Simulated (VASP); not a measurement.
CO, in a box:

```
C O
1.0
    12.00000    0.00000    0.00000
     0.00000   12.50000    0.00000
     0.00000    0.00000   14.00000
C O
1 1
Direct
  0.50000 0.49600 0.42874
  0.50000 0.49600 0.50983
```

Base run:

| Property | Result |
| --- | --- |
| Program | VASP 6.6.1 |
| Functional | revPBE |
| Potentials or basis | VASP PAW PBE potentials, release 64 (C, O) |
| Cutoff | 520 eV |
| k mesh | 1 × 1 × 1 |
| Occupations | gaussian, width 0.01 eV |
| Spin | no spin polarisation |

Its results: gap between the frontier levels 7.02 eV; largest force 1.357 eV/Å.

Q: After a change of settings the same cell gave: gap between the frontier levels 6.79 eV; largest force 0.026 eV/Å. Which change was it?
A. functional from revPBE to LDA; potentials or basis from VASP PAW PBE potentials, release 64 (C, O) to VASP PAW LDA potentials, release 64 (C, O)
B. functional from revPBE to HSE06; further incar settings from ALGO = Normal; EDIFF = 1e-06; NBANDS = 12; NELMDL = -8 to ALGO = Normal; EDIFF = 1e-06; NBANDS = 12
C. functional from revPBE to PBE; dispersion from none to D3(BJ)

A: A.

Caveats: the PAW data sets were made with another functional, which shifts forces and pressure a little (at least some runs).

Wall time of the runs with 2 atoms in the input: LDA single point, 75 s; PBE+D3(BJ) single point, 2.7 min; revPBE single point, 3.7 min; HSE06 single point, 8.4 min. They ran on one MPI rank of Intel Xeon 8481C. Launch command: `mpirun -np 1 vasp_gam > vasp.out`. The times give a sense of scale, and aren't a controlled comparison. The hosts were shared with other jobs.
